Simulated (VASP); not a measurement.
# VCuSe2 (R-3m) in VASP: single point with PBE

Aim: the single point of VCuSe2 with PBE.

Everything below comes from runs of VASP 6.6.1. Logs are shortened: lines on timing, memory, paths and dates and some standing lists are left out, and cuts for length are marked.

## (1) The cell of the first run

Symmetry: R-3m, No. 166, trigonal system. Conventional cell: a = 3.361 Å, b = 3.361 Å, c = 20.484 Å, α = 90.00°, β = 90.00°, γ = 120.00°. Cu (site symmetry -3m) has 6 Se at 2.63 Å and 6 Cu at 3.36 Å within 3.5 Å. V (site symmetry -3m) has 6 Se at 2.54 Å and 6 V at 3.36 Å within 3.4 Å. Within 3.4 Å of Se (site symmetry 3m) lie 3 V at 2.54 Å and 3 Cu at 2.63 Å and 6 Se at 3.36 Å.

## (2) Single point, PBE

Contents of INCAR:

```
SYSTEM = VCuSe2
ALGO     = Normal         ! electronic algorithm
EDIFF    = 1E-6           ! SCF threshold, eV
ENCUT    = 520            ! plane-wave cutoff, eV
GGA      = PE             ! functional
ISIF     = 2              ! what is computed and relaxed
ISMEAR   = 0              ! smearing method
LASPH    = .TRUE.         ! aspherical terms in the spheres
LCHARG   = .FALSE.        ! write CHGCAR
LREAL    = .FALSE.        ! projectors in reciprocal space
LWAVE    = .FALSE.        ! write WAVECAR
NBANDS   = 26             ! bands
NELM     = 60             ! most SCF steps
PREC     = Accurate       ! precision mode
SIGMA    = 0.1            ! smearing width, eV
```

Contents of KPOINTS:

```
k-points
0
G
  12 12 12
  0 0 0
```

Contents of POSCAR:

```
VCuSe2
1.0
    1.6804889538      0.9702307499      6.8279660772
   -1.6804889538      0.9702307499      6.8279660772
    0.0000000000     -1.9404614997      6.8279660772
Cu V Se
1 1 2
Direct
    0.0000000000      0.0000000000      0.0000000000
    0.5000000000      0.5000000000      0.5000000000
    0.2463294808      0.2463294808      0.2463294808
    0.7536705192      0.7536705192      0.7536705192
```

Potentials or basis: VASP PAW PBE potentials, release 64 (Cu, V_sv, Se).

Command:

```sh
> cat potpaw_PBE.64/Cu/POTCAR potpaw_PBE.64/V_sv/POTCAR potpaw_PBE.64/Se/POTCAR > POTCAR
> mpirun -np 1 vasp_std > vasp.out
```

OUTCAR:

```text
SYSTEM = VCuSe2
   EDIFF = 1E-6
   ENCUT = 520
   GGA = PE
   ISIF = 2
   ISMEAR = 0
   LASPH = .TRUE.
   LREAL = .FALSE.
   NELM = 60
   PREC = Accurate

 ion  position               nearest neighbor table
   1  0.000  0.000  0.000-   4 2.63   4 2.63   3 2.63   3 2.63   4 2.63   3 2.63
   2  0.500  0.500  0.500-   3 2.54   3 2.54   4 2.54   4 2.54   3 2.54   4 2.54
   3  0.246  0.246  0.246-   2 2.54   2 2.54   2 2.54   1 2.63   1 2.63   1 2.63
   4  0.754  0.754  0.754-   2 2.54   2 2.54   2 2.54   1 2.63   1 2.63   1 2.63

  LATTYP: Found a trigonal (rhomboedric) cell.
 ALAT       =     7.0983456934
 COS(alpha) =     0.8879047969

  Lattice vectors:

 A1 = (   1.6804889538,   0.9702307499,   6.8279660772)
 A2 = (  -1.6804889538,   0.9702307499,   6.8279660772)
 A3 = (   0.0000000000,  -1.9404614997,   6.8279660772)

Analysis of symmetry for initial positions (statically):
=====================================================================
 Subroutine PRICEL returns:
 Original cell was already a primitive cell.

 Routine SETGRP: Setting up the symmetry group for a
 trigonal (rhombohedral) supercell.

 Subroutine GETGRP returns: Found 12 space group operations
 (whereof 12 operations were pure point group operations)
 out of a pool of 12 trial point group operations.

The static configuration has the point symmetry D_3d.

Analysis of symmetry for dynamics (positions and initial velocities):
=====================================================================
 Subroutine PRICEL returns:
 Original cell was already a primitive cell.

 Routine SETGRP: Setting up the symmetry group for a
 trigonal (rhombohedral) supercell.

 Subroutine GETGRP returns: Found 12 space group operations
 (whereof 12 operations were pure point group operations)
 out of a pool of 12 trial point group operations.

The dynamic configuration has the point symmetry D_3d.

 Subroutine INISYM returns: Found 12 space group operations
 (whereof 12 operations are pure point group operations),
 and found     1 'primitive' translations

----------------------------------------------------------------------------------------

                                     Primitive cell

  volume of cell :      66.7964

  direct lattice vectors                    reciprocal lattice vectors
     1.680488954  0.970230750  6.827966077     0.297532453  0.171780442  0.048818833
    -1.680488954  0.970230750  6.827966077    -0.297532453  0.171780442  0.048818833
     0.000000000 -1.940461500  6.827966077     0.000000000 -0.343560883  0.048818833

  length of vectors
     7.098345693  7.098345693  7.098345693     0.347012044  0.347012044  0.347012044

  position of ions in fractional coordinates (direct lattice)
     0.000000000  0.000000000  0.000000000
     0.500000000  0.500000000  0.500000000
     0.246329481  0.246329481  0.246329481
     0.753670519  0.753670519  0.753670519

  ion indices of the primitive-cell ions
   primitive index   ion index
                 1           1
                 2           2
                 3           3
                 4           4

----------------------------------------------------------------------------------------

 KPOINTS: k-points

Automatic generation of k-mesh.
 Grid dimensions read from file:
 generate k-points for:   12   12   12

 Generating k-lattice:

  Cartesian coordinates                     Fractional coordinates (reciprocal lattice)
     0.024794371  0.014315037  0.004068236     0.083333333 -0.000000000  0.000000000
    -0.024794371  0.014315037  0.004068236    -0.000000000  0.083333333  0.000000000
     0.000000000 -0.028630074  0.004068236     0.000000000  0.000000000  0.083333333

  Length of vectors
     0.028917670  0.028917670  0.028917670

  Shift w.r.t. Gamma in fractional coordinates (k-lattice)
     0.000000000  0.000000000  0.000000000

 Subroutine IBZKPT returns following result:
 ===========================================

 Found    189 irreducible k-points:

 Following reciprocal coordinates:
            Coordinates               Weight
  0.000000  0.000000  0.000000      1.000000
  0.083333 -0.000000  0.000000      6.000000
  0.166667  0.000000  0.000000      6.000000
  0.250000  0.000000  0.000000      6.000000
  0.333333 -0.000000  0.000000      6.000000
  0.416667 -0.000000  0.000000      6.000000
[... 16 lines left out ...]
  0.500000  0.166667  0.000000     12.000000
 -0.416667  0.166667  0.000000     12.000000
 [... further k-points ...]
   k-points           NKPTS =    189   k-points in BZ     NKDIM =    189   number of bands    NBANDS=     26
   number of dos      NEDOS =    301   number of ions     NIONS =      4
   total plane-waves  NPLWV = 157464
   dimension x,y,z NGX =    54 NGY =   54 NGZ =   54
   dimension x,y,z NGXF=   108 NGYF=  108 NGZF=  108
   ions per type =               1   1   2
   NGX,Y,Z   is equivalent  to a cutoff of  12.65, 12.65, 12.65 a.u.
   NGXF,Y,Z  is equivalent  to a cutoff of  25.29, 25.29, 25.29 a.u.
 SYSTEM =  VCuSe2
   PREC   = accura    normal or accurate (medium, high low for compatibility)
   ISTART =      0    job   : 0-new  1-cont  2-samecut
   ICHARG =      2    charge: 1-file 2-atom 10-const
   ISPIN  =      1    spin polarized calculation?
   LNONCOLLINEAR =      F non collinear calculations
   LSORBIT =      F    spin-orbit coupling
   LASPH  =      T    aspherical Exc in radial PAW
   ENCUT  =  520.0 eV  38.22 Ry    6.18 a.u.  13.20 13.20 13.20*2*pi/ulx,y,z
   NELM   =     60;   NELMIN=  2; NELMDL= -5     # of ELM steps
   EDIFF  = 0.1E-05   stopping-criterion for ELM
   LREAL  =      F    real-space projection
   EDIFFG = 0.1E-04   stopping-criterion for IOM
   NSW    =      0    number of steps for IOM
   IBRION =     -1    ionic relax: 0-MD 1-quasi-New 2-CG
   NFREE  =      0    steps in history (QN), initial steepest desc. (CG)
   ISIF   =      2    stress and relaxation
   ISYM   =      2    0-nonsym 1-usesym 2-fastsym
   POTIM  = 0.5000    time-step for ionic-motion
   TEBEG  =    0.0;   TEEND  =   0.0 temperature during run
   PSTRESS=    0.0 pullay stress
   NELECT =      36.0000    total number of electrons
   NUPDOWN=      -1.0000    fix difference up-down
   EMIN   =  10.00;   EMAX   =-10.00  energy-range for DOS
   EFERMI =   0.00;   METHOD = LEGACY
   ISMEAR =     0;   SIGMA  =   0.10  broadening in eV -4-tet -1-fermi 0-gaus
   EFERMI_NEDOS =   21; number of points for ismear=-14 and -15
   IALGO  =     38    algorithm
   IMIX   =      4    mixing-type and parameters
     AMIX     =   0.40;   BMIX     =  1.00
     AMIX_MAG =   1.60;   BMIX_MAG =  1.00
  volume/ion in A,a.u.               =      16.70       112.69
  Fermi-wavevector in a.u.,A,eV,Ry     =   1.332267  2.517619 24.149457  1.774935
  Thomas-Fermi vector in A             =   2.461215
   LORBIT       =      0    0 simple, 1 ext, 2 COOP (PROOUT), +10 PAW based schemes
   GGA     = PE    functional components
   LHFCALC =     F    Hartree Fock is set to
   AEXX    =    0.0000 exact exchange contribution
   IVDW    =     0    specifies the selected vdW correction
   LEPSILON=     F    determine dielectric tensor
   LRPA    =     F    only Hartree local field effects (RPA)
 non-spin polarized calculation
 Gauss-broadening in eV      SIGMA  =   0.10
  energy-cutoff  :      520.00
  volume of cell :       66.80
 maximum number of plane-waves:      1820
 NGX is ok and might be reduce to    54
   NGX = 27   NGY = 27   NGZ = 27

 number of electron      35.9999993 magnetization

 Free energy of the ion-electron system (eV)
  ---------------------------------------------------
  ext. energy  EPLUGINS =         0.00000000
  ---------------------------------------------------
  free energy    TOTEN  =       -20.84352814 eV

  energy without entropy =      -20.83805825  energy(sigma->0) =      -20.84079320

 E-fermi :   7.0989     XC(G=0): -11.2719

 val. band max:        7.0931141882   @ k =  -0.1667   0.5000   0.0833
 cond. band min:       7.1028946114   @ k =  -0.3333   0.5000   0.3333
 fundamental gap:      0.0097804231
 Fermi energy:         7.0989485419

 k-point     1 :       0.0000    0.0000    0.0000
  band No.  band energies     occupation
      1     -57.5602      2.00000
      2     -31.4104      2.00000
      3     -31.4104      2.00000
      4     -31.3785      2.00000
      5      -8.1728      2.00000
      6      -7.1543      2.00000
[... 18 lines left out ...]
     25      15.1308      0.00000
     26      15.1308      0.00000

 k-point     2 :       0.0833   -0.0000    0.0000
  band No.  band energies     occupation
      1     -57.5597      2.00000
      2     -31.4157      2.00000
      3     -31.4117      2.00000
      4     -31.3774      2.00000
      5      -8.0811      2.00000
      6      -7.0987      2.00000
[... 18 lines left out ...]
     25      14.8244      0.00000
     26      15.4779      0.00000

 k-point     3 :       0.1667    0.0000    0.0000
  band No.  band energies     occupation
      1     -57.5584      2.00000
      2     -31.4302      2.00000
      3     -31.4151      2.00000
      4     -31.3746      2.00000
      5      -7.8158      2.00000
      6      -6.9383      2.00000
[... 18 lines left out ...]
     25      15.0018      0.00000
     26      15.3708      0.00000

 k-point     4 :       0.2500    0.0000    0.0000
  band No.  band energies     occupation
      1     -57.5567      2.00000
      2     -31.4500      2.00000
      3     -31.4198      2.00000
      4     -31.3706      2.00000
      5      -7.4099      2.00000
      6      -6.6969      2.00000
[... 18 lines left out ...]
     25      13.6253      0.00000
     26      14.4462      0.00000

 k-point     5 :       0.3333   -0.0000    0.0000
  band No.  band energies     occupation
      1     -57.5549      2.00000
      2     -31.4696      2.00000
      3     -31.4244      2.00000
      4     -31.3667      2.00000
      5      -6.9305      2.00000
      6      -6.4260      2.00000
[... 18 lines left out ...]
     25      12.3547      0.00000
     26      13.5429      0.00000

 k-point     6 :       0.4167   -0.0000    0.0000
  band No.  band energies     occupation
      1     -57.5536      2.00000
      2     -31.4839      2.00000
      3     -31.4278      2.00000
      4     -31.3638      2.00000
      5      -6.4956      2.00000
      6      -6.2178      2.00000
[... 427 lines left out ...]
 k-point    21 :       0.3333    0.1667    0.0000
  band No.  band energies     occupation
      1     -57.5558      2.00000
      2     -31.4560      2.00000
      3     -31.4259      2.00000
      4     -31.3686      2.00000
      5      -7.1570      2.00000
      6      -6.6048      2.00000
[... 18 lines left out ...]
     25      13.6625      0.00000
     26      15.1851      0.00000

 k-point    22 :       0.4167    0.1667    0.0000
  band No.  band energies     occupation
      1     -57.5542      2.00000
      2     -31.4695      2.00000
      3     -31.4335      2.00000
      4     -31.3652      2.00000
      5      -6.7202      2.00000
      6      -6.3492      2.00000
[... 18 lines left out ...]
     25      12.9703      0.00000
     26      14.5894      0.00000

 k-point    23 :       0.5000    0.1667    0.0000
  band No.  band energies     occupation
      1     -57.5531      2.00000
      2     -31.4790      2.00000
      3     -31.4393      2.00000
      4     -31.3627      2.00000
      5      -6.3420      2.00000
      6      -6.1443      2.00000
[... 18 lines left out ...]
     25      13.1762      0.00000
     26      13.9289      0.00000

 k-point    24 :      -0.4167    0.1667    0.0000
  band No.  band energies     occupation
      1     -57.5527      2.00000
      2     -31.4825      2.00000
      3     -31.4415      2.00000
      4     -31.3618      2.00000
      5      -6.1667      2.00000
      6      -6.0861      2.00000
[... 18 lines left out ...]
     25      13.2164      0.00000
     26      13.6456      0.00000

 [... further k-points ...]

------------------------ aborting loop because EDIFF is reached ----------------------------------------

  FORCE on cell =-STRESS in cart. coord.  units (eV):
  Direction    XX          YY          ZZ          XY          YZ          ZX
  --------------------------------------------------------------------------------------
  -------------------------------------------------------------------------------------
  Total        0.0750331      0.0750331      0.0827273      0.0000000      0.0000000      0.0000000
  in kB        1.7997423      1.7997423      1.9842940      0.0000000      0.0000000      0.0000000
  external PRESSURE =       1.8612595 kB  Pullay stress =       0.0000000 kB

 VOLUME and BASIS-vectors are now :
 -----------------------------------------------------------------------------
  energy-cutoff  :      520.00
  volume of cell :       66.80
      direct lattice vectors                 reciprocal lattice vectors
     1.680488954  0.970230750  6.827966077     0.297532453  0.171780442  0.048818833
    -1.680488954  0.970230750  6.827966077    -0.297532453  0.171780442  0.048818833
     0.000000000 -1.940461500  6.827966077     0.000000000 -0.343560883  0.048818833

 POSITION                                       TOTAL-FORCE (eV/Angst)
 -----------------------------------------------------------------------------------
      0.00000      0.00000      0.00000         0.000000      0.000000      0.000000
      0.00000      0.00000     10.24195         0.000000      0.000000      0.000000
      0.00000      0.00000      5.04579         0.000000      0.000000      0.000727
      0.00000      0.00000     15.43811         0.000000     -0.000000     -0.000727
 -----------------------------------------------------------------------------------
    total drift:                               -0.000000     -0.000000      0.000000

  FREE ENERGIE OF THE ION-ELECTRON SYSTEM (eV)
  ---------------------------------------------------
  free  energy   TOTEN  =       -20.8435281374 eV

  energy  without entropy=      -20.8380582542  energy(sigma->0) =      -20.84079320
```

It took 43 min on 1 thread of AMD EPYC 7R43 (Zen 3), shared host; peak memory 0.59 GiB.

What came out:

| Quantity | Value |
| --- | --- |
| Free energy | -20.8435 eV |
| Pressure | 0.2 GPa |
| Band gap on the k mesh | zero (bands 18 and 19 overlap by 0.19 eV) |

Levels at points of the mesh, in eV from the Fermi level:
```tsv
k point	band 16	band 17	band 18	band 19	band 20	band 21
(0.00, 0.00, 0.00)	-0.86	-0.11	-0.11	-0.03	-0.03	2.75
(0.50, 0.00, 0.00)	-1.23	-1.03	-0.65	0.80	1.02	1.65
(0.50, 0.50, 0.00)	-1.72	-1.46	-0.96	0.66	0.80	2.05
(0.50, 0.50, 0.50)	-0.15	-0.12	-0.12	0.52	0.52	2.38
```

Caveat: the run has no spin polarisation. With open d or f shells a metallic result of PBE can be an artefact of self-interaction; +U or a hybrid may open a gap.
